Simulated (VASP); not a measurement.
# CoSi2 (I4/mmm) in VASP: further runs

CoSi2 is run at these levels: PBE; tasks: single point.

All numbers are computed with VASP 6.6.1; they aren't measurements. Logs are shortened: lines on timing, memory, paths and dates and some standing lists are left out, and cuts for length are marked.

## (1) The cell of the first run

Symmetry: I4/mmm, No. 139, tetragonal system. Conventional cell: a = 3.619 Å, b = 3.619 Å, c = 5.505 Å, α = 90.00°, β = 90.00°, γ = 90.00°. Co (site symmetry 4/mmm) has 8 Si at 2.27 Å within 3.0 Å. Within 3.0 Å of Si (site symmetry -4m2) lie 4 Co at 2.27 Å and 6 Si at 2.56 to 2.75 Å.

## (2) Single point, PBE (biaxial strain in the a-b plane: -4.5 %)

Input file INCAR:

```
SYSTEM = CoSi2
PREC     = Accurate       ! precision mode
ENCUT    = 520            ! plane-wave cutoff, eV
EDIFF    = 1E-6           ! SCF threshold, eV
ISMEAR   = 0              ! smearing method
SIGMA    = 0.1            ! smearing width, eV
LREAL    = .False.        ! projectors in reciprocal space
LASPH    = .True.         ! aspherical terms in the spheres
NELM     = 80             ! most SCF steps
ALGO     = Normal         ! electronic algorithm
ISIF     = 2              ! what is computed and relaxed
LWAVE    = .False.        ! write WAVECAR
LCHARG   = .False.        ! write CHGCAR
GGA      = PE             ! functional
NBANDS   = 26             ! bands
```

Input file KPOINTS:

```
Automatic mesh
0
Gamma
  10 10 8
  0 0 0
```

Input file POSCAR:

```
CoSi2
1.0
    2.5593418007      2.5593418007      0.0000000000
   -2.5593418007      2.5593418007      0.0000000000
    0.0000000000      0.0000000000      5.5045948259
Co Si
2 4
Direct
    0.0000000000      0.0000000000      0.0000000000
    0.5000000000      0.5000000000      0.5000000000
    0.0000000000      0.5000000000      0.7500000000
    0.5000000000      0.0000000000      0.7500000000
    0.5000000000      0.0000000000      0.2500000000
    0.0000000000      0.5000000000      0.2500000000
```

Potentials or basis: VASP PAW PBE potentials, release 64 (Co, Si).

The run is started by

```bash
cat potpaw_PBE.64/Co/POTCAR potpaw_PBE.64/Si/POTCAR > POTCAR
mpirun -np 1 vasp_std > vasp.out
```

OUTCAR:

```text
SYSTEM = CoSi2
   PREC = Accurate
   ENCUT = 520
   EDIFF = 1E-6
   ISMEAR = 0
   LREAL = .False.
   LASPH = .True.
   NELM = 80
   ISIF = 2
   GGA = PE

 ion  position               nearest neighbor table
   1  0.000  0.000  0.000-   3 2.27   4 2.27   5 2.27   6 2.27   3 2.27   6 2.27   4 2.27   5 2.27

   2  0.500  0.500  0.500-   3 2.27   4 2.27   5 2.27   6 2.27   4 2.27   5 2.27   3 2.27   6 2.27

   3  0.000  0.500  0.750-   1 2.27   2 2.27   1 2.27   2 2.27   4 2.56   4 2.56   4 2.56   4 2.56
                             6 2.75   6 2.75
   4  0.500  0.000  0.750-   1 2.27   2 2.27   2 2.27   1 2.27   3 2.56   3 2.56   3 2.56   3 2.56
                             5 2.75   5 2.75
   5  0.500  0.000  0.250-   1 2.27   2 2.27   2 2.27   1 2.27   6 2.56   6 2.56   6 2.56   6 2.56
                             4 2.75   4 2.75
   6  0.000  0.500  0.250-   1 2.27   2 2.27   1 2.27   2 2.27   5 2.56   5 2.56   5 2.56   5 2.56
                             3 2.75   3 2.75

  LATTYP: Found a simple tetragonal cell.
 ALAT       =     3.6194558853
 C/A-ratio  =     1.5208348990

  Lattice vectors:

 A1 = (   2.5593418007,   2.5593418007,   0.0000000000)
 A2 = (  -2.5593418007,   2.5593418007,   0.0000000000)
 A3 = (   0.0000000000,   0.0000000000,   5.5045948259)

Analysis of symmetry for initial positions (statically):
=====================================================================
 Subroutine PRICEL returns following result:

  LATTYP: Found a body centered tetragonal cell.
 ALAT       =     3.6194558853
 C/A-ratio  =     1.5208348990

  Lattice vectors:

 A1 = (   2.5593418007,   0.0000000000,  -2.7522974130)
 A2 = (  -2.5593418007,   0.0000000000,  -2.7522974129)
 A3 = (   0.0000000000,   2.5593418007,   2.7522974129)

   2 primitive cells build up your supercell.

 Routine SETGRP: Setting up the symmetry group for a
 simple tetragonal supercell.

 Subroutine GETGRP returns: Found 16 space group operations
 (whereof 16 operations were pure point group operations)
 out of a pool of 16 trial point group operations.

The static configuration has the point symmetry D_4h.

Analysis of symmetry for dynamics (positions and initial velocities):
=====================================================================
 Subroutine PRICEL returns following result:

  LATTYP: Found a body centered tetragonal cell.
 ALAT       =     3.6194558853
 C/A-ratio  =     1.5208348990

  Lattice vectors:

 A1 = (   2.5593418007,   0.0000000000,  -2.7522974130)
 A2 = (  -2.5593418007,   0.0000000000,  -2.7522974129)
 A3 = (   0.0000000000,   2.5593418007,   2.7522974129)

   2 primitive cells build up your supercell.

 Routine SETGRP: Setting up the symmetry group for a
 simple tetragonal supercell.

 Subroutine GETGRP returns: Found 16 space group operations
 (whereof 16 operations were pure point group operations)
 out of a pool of 16 trial point group operations.

The dynamic configuration has the point symmetry D_4h.

 Subroutine INISYM returns: Found 16 space group operations
 (whereof 16 operations are pure point group operations),
 and found     2 'primitive' translations

----------------------------------------------------------------------------------------

                                     Primitive cell

  volume of cell :      36.0564

  direct lattice vectors                    reciprocal lattice vectors
     2.559341801  0.000000000 -2.752297413     0.195362730  0.195362730 -0.181666414
    -2.559341801  0.000000000 -2.752297413    -0.195362730  0.195362730 -0.181666414
     0.000000000  2.559341801  2.752297413     0.000000000  0.390725459  0.000000000

  length of vectors
     3.758373518  3.758373518  3.758373518     0.330659762  0.330659762  0.390725459

  position of ions in fractional coordinates (direct lattice)
     0.000000000  0.000000000  0.000000000
     0.250000000  0.750000000  0.500000000
     0.750000000  0.250000000  0.500000000

  ion indices of the primitive-cell ions
   primitive index   ion index
                 1           1
                 2           3
                 3           4

----------------------------------------------------------------------------------------

 KPOINTS: Automatic mesh

Automatic generation of k-mesh.
 Grid dimensions read from file:
 generate k-points for:   10   10    8

 Generating k-lattice:

  Cartesian coordinates                     Fractional coordinates (reciprocal lattice)
     0.019536273  0.019536273  0.000000000     0.100000000  0.000000000  0.000000000
    -0.019536273  0.019536273  0.000000000     0.000000000  0.100000000  0.000000000
     0.000000000  0.000000000  0.022708302     0.000000000  0.000000000  0.125000000

  Length of vectors
     0.027628462  0.027628462  0.022708302

  Shift w.r.t. Gamma in fractional coordinates (k-lattice)
     0.000000000  0.000000000  0.000000000

 Subroutine IBZKPT returns following result:
 ===========================================

 Found    105 irreducible k-points:

 Following reciprocal coordinates:
            Coordinates               Weight
  0.000000  0.000000  0.000000      1.000000
  0.100000  0.000000  0.000000      4.000000
  0.200000  0.000000  0.000000      4.000000
  0.300000  0.000000  0.000000      4.000000
  0.400000  0.000000  0.000000      4.000000
  0.500000  0.000000  0.000000      2.000000
[... 16 lines left out ...]
  0.100000  0.000000  0.125000      8.000000
  0.200000  0.000000  0.125000      8.000000
 [... further k-points ...]
   k-points           NKPTS =    105   k-points in BZ     NKDIM =    105   number of bands    NBANDS=     26
   number of dos      NEDOS =    301   number of ions     NIONS =      6
   total plane-waves  NPLWV =  32928
   dimension x,y,z NGX =    28 NGY =   28 NGZ =   42
   dimension x,y,z NGXF=    56 NGYF=   56 NGZF=   84
   ions per type =               2   4
   NGX,Y,Z   is equivalent  to a cutoff of  12.86, 12.86, 12.68 a.u.
   NGXF,Y,Z  is equivalent  to a cutoff of  25.72, 25.72, 25.37 a.u.
 SYSTEM =  CoSi2
   PREC   = accura    normal or accurate (medium, high low for compatibility)
   ISTART =      0    job   : 0-new  1-cont  2-samecut
   ICHARG =      2    charge: 1-file 2-atom 10-const
   ISPIN  =      1    spin polarized calculation?
   LNONCOLLINEAR =      F non collinear calculations
   LSORBIT =      F    spin-orbit coupling
   LASPH  =      T    aspherical Exc in radial PAW
   ENCUT  =  520.0 eV  38.22 Ry    6.18 a.u.   6.73  6.73 10.23*2*pi/ulx,y,z
   NELM   =     80;   NELMIN=  2; NELMDL= -5     # of ELM steps
   EDIFF  = 0.1E-05   stopping-criterion for ELM
   LREAL  =      F    real-space projection
   EDIFFG = 0.1E-04   stopping-criterion for IOM
   NSW    =      0    number of steps for IOM
   IBRION =     -1    ionic relax: 0-MD 1-quasi-New 2-CG
   NFREE  =      0    steps in history (QN), initial steepest desc. (CG)
   ISIF   =      2    stress and relaxation
   ISYM   =      2    0-nonsym 1-usesym 2-fastsym
   POTIM  = 0.5000    time-step for ionic-motion
   TEBEG  =    0.0;   TEEND  =   0.0 temperature during run
   PSTRESS=    0.0 pullay stress
   NELECT =      34.0000    total number of electrons
   NUPDOWN=      -1.0000    fix difference up-down
   EMIN   =  10.00;   EMAX   =-10.00  energy-range for DOS
   EFERMI =   0.00;   METHOD = LEGACY
   ISMEAR =     0;   SIGMA  =   0.10  broadening in eV -4-tet -1-fermi 0-gaus
   EFERMI_NEDOS =   21; number of points for ismear=-14 and -15
   IALGO  =     38    algorithm
   IMIX   =      4    mixing-type and parameters
     AMIX     =   0.40;   BMIX     =  1.00
     AMIX_MAG =   1.60;   BMIX_MAG =  1.00
  volume/ion in A,a.u.               =      12.02        81.11
  Fermi-wavevector in a.u.,A,eV,Ry     =   1.274179  2.407849 22.089501  1.623532
  Thomas-Fermi vector in A             =   2.406961
   LORBIT       =      0    0 simple, 1 ext, 2 COOP (PROOUT), +10 PAW based schemes
   GGA     = PE    functional components
   LHFCALC =     F    Hartree Fock is set to
   AEXX    =    0.0000 exact exchange contribution
   IVDW    =     0    specifies the selected vdW correction
   LEPSILON=     F    determine dielectric tensor
   LRPA    =     F    only Hartree local field effects (RPA)
 non-spin polarized calculation
 Gauss-broadening in eV      SIGMA  =   0.10
  energy-cutoff  :      520.00
  volume of cell :       72.11
 maximum number of plane-waves:      1968
 NGX is ok and might be reduce to    28
   NGX = 13   NGY = 13   NGZ = 21

 number of electron      34.0000002 magnetization

 Free energy of the ion-electron system (eV)
  ---------------------------------------------------
  ext. energy  EPLUGINS =         0.00000000
  ---------------------------------------------------
  free energy    TOTEN  =       -38.32713110 eV

  energy without entropy =      -38.31701256  energy(sigma->0) =      -38.32207183

 E-fermi :  10.9609     XC(G=0): -12.0417

 val. band max:       10.9430615402   @ k =   0.2000   0.1000   0.3750
 cond. band min:      10.9656637226   @ k =   0.3000   0.3000   0.3750
 fundamental gap:      0.0226021825
 Fermi energy:        10.9608937225

 k-point     1 :       0.0000    0.0000    0.0000
  band No.  band energies     occupation
      1      -2.6805      2.00000
      2       0.9360      2.00000
      3       3.3578      2.00000
      4       4.9422      2.00000
      5       6.5061      2.00000
      6       6.5061      2.00000
[... 18 lines left out ...]
     25      15.3049      0.00000
     26      17.8503      0.00000

 k-point     2 :       0.1000    0.0000    0.0000
  band No.  band energies     occupation
      1      -2.5686      2.00000
      2       1.0243      2.00000
      3       3.4655      2.00000
      4       4.5933      2.00000
      5       6.2554      2.00000
      6       6.5645      2.00000
[... 18 lines left out ...]
     25      16.3476      0.00000
[... 608 lines left out ...]
     25      16.7702      0.00000
     26      17.0294      0.00000

 k-point    24 :       0.2000    0.0000    0.1250
  band No.  band energies     occupation
      1      -2.1613      2.00000
      2       0.9261      2.00000
      3       3.6661      2.00000
      4       4.2385      2.00000
      5       5.4793      2.00000
      6       6.7415      2.00000
[... 18 lines left out ...]
     25      16.6005      0.00000
     26      17.2585      0.00000

 [... further k-points ...]

------------------------ aborting loop because EDIFF is reached ----------------------------------------

  FORCE on cell =-STRESS in cart. coord.  units (eV):
  Direction    XX          YY          ZZ          XY          YZ          ZX
  --------------------------------------------------------------------------------------
  -------------------------------------------------------------------------------------
  Total        7.3017588      7.3017588      3.9839797      0.0000000      0.0000000     -0.0000000
  in kB      162.2281182    162.2281182     88.5147737      0.0000000      0.0000000     -0.0000000
  external PRESSURE =     137.6570033 kB  Pullay stress =       0.0000000 kB

 VOLUME and BASIS-vectors are now :
 -----------------------------------------------------------------------------
  energy-cutoff  :      520.00
  volume of cell :       72.11
      direct lattice vectors                 reciprocal lattice vectors
     2.559341801  2.559341801  0.000000000     0.195362730  0.195362730  0.000000000
    -2.559341801  2.559341801  0.000000000    -0.195362730  0.195362730  0.000000000
     0.000000000  0.000000000  5.504594826     0.000000000  0.000000000  0.181666414

 POSITION                                       TOTAL-FORCE (eV/Angst)
 -----------------------------------------------------------------------------------
      0.00000      0.00000      0.00000        -0.000000      0.000000     -0.000000
      0.00000      2.55934      2.75230         0.000000     -0.000000      0.000000
     -1.27967      1.27967      4.12845         0.000000      0.000000     -0.000000
      1.27967      1.27967      4.12845         0.000000      0.000000     -0.000000
      1.27967      1.27967      1.37615         0.000000      0.000000      0.000000
     -1.27967      1.27967      1.37615        -0.000000      0.000000     -0.000000
 -----------------------------------------------------------------------------------
    total drift:                               -0.000000      0.000000      0.000000

  FREE ENERGIE OF THE ION-ELECTRON SYSTEM (eV)
  ---------------------------------------------------
  free  energy   TOTEN  =       -38.3271311014 eV

  energy  without entropy=      -38.3170125580  energy(sigma->0) =      -38.32207183
```

Run time: 82 s. Hardware: 1 thread of Intel Xeon 6975P-C (Granite Rapids), shared host; peak memory 0.28 GiB.

What came out:

| Property | Result |
| --- | --- |
| Free energy | -38.3271 eV |
| Pressure | 13.8 GPa |
| Band gap on the k mesh | zero (bands 17 and 18 overlap by 3.67 eV) |

Caveat: the cell differs from its parent crystal (biaxial strain in the a-b plane: -4.5 %); the cell stands under pressure; the run has no spin polarisation. Spin polarisation is off, so any magnetic state and its effect on volume and gap are missing.

## (3) Single point, PBE (biaxial strain in the a-b plane: -4.5 %, then relaxed in part)

Input file INCAR:

```
SYSTEM = CoSi2
PREC = Accurate ; ENCUT = 520
EDIFF = 1E-7 ; ISMEAR = 0
SIGMA = 0.1 ; LREAL = .False.
LASPH = .True. ; NELM = 60
ALGO = Normal ; ISIF = 2
LWAVE = .False. ; LCHARG = .False.
GGA = PE ; NBANDS = 26
```

KPOINTS is that of step 2.

Changes to POSCAR since step 2:

```diff
@@ -4,3 +4,3 @@
    -2.5593418007      2.5593418007      0.0000000000
-    0.0000000000      0.0000000000      5.5045948259
+    0.0000000000      0.0000000000      5.7047052401
 Co Si
```

Potentials or basis: VASP PAW PBE potentials, release 64 (Co, Si).

The run is started by

```bash
cat potpaw_PBE.64/Co/POTCAR potpaw_PBE.64/Si/POTCAR > POTCAR
mpirun -np 1 vasp_std > vasp.out
```

Wall time 1.9 min (1 thread of Intel Xeon 6975P-C (Granite Rapids), shared host); peak memory 0.28 GiB.

Results (log left out):

* Free energy: -38.3958 eV
* Pressure: 6.2 GPa
* Band gap on the k mesh: zero (bands 17 and 18 overlap by 3.50 eV)

Stress tensor (GPa, compression positive):
```
 9.38  0.00  0.00
 0.00  9.38  0.00
 0.00  0.00 -0.11
```

Levels at points of the mesh, in eV from the Fermi level:
```
           k point  band 13  band 14  band 15  band 16  band 17  band 18  band 19  band 20  band 21  band 22
(0.00, 0.00, 0.00)    -2.12    -1.72    -1.29     1.13     2.21     2.39     3.02     3.02     3.23     3.70
(0.50, 0.00, 0.00)    -1.49    -1.49    -1.49    -1.49     0.60     0.60     3.22     3.22     3.80     3.80
(0.50, 0.50, 0.00)    -1.97    -1.97    -1.67    -1.67    -1.30    -1.30     1.41     1.41     2.80     2.80
(0.00, 0.00, 0.50)    -1.05    -1.05    -0.24    -0.24    -0.24    -0.24     1.91     1.91     3.24     3.24
(0.50, 0.00, 0.50)    -1.53    -1.53    -1.02    -1.02    -0.10    -0.10     2.98     2.98     3.02     3.02
(0.50, 0.50, 0.50)    -1.67    -1.67    -1.30    -1.30    -0.95    -0.95     3.28     3.28     3.28     3.28
```

Caveat: the cell differs from its parent crystal (biaxial strain in the a-b plane: -4.5 %, then relaxed in part); the cell stands under pressure; the run has no spin polarisation.

(Continued in part 2 of 2.)
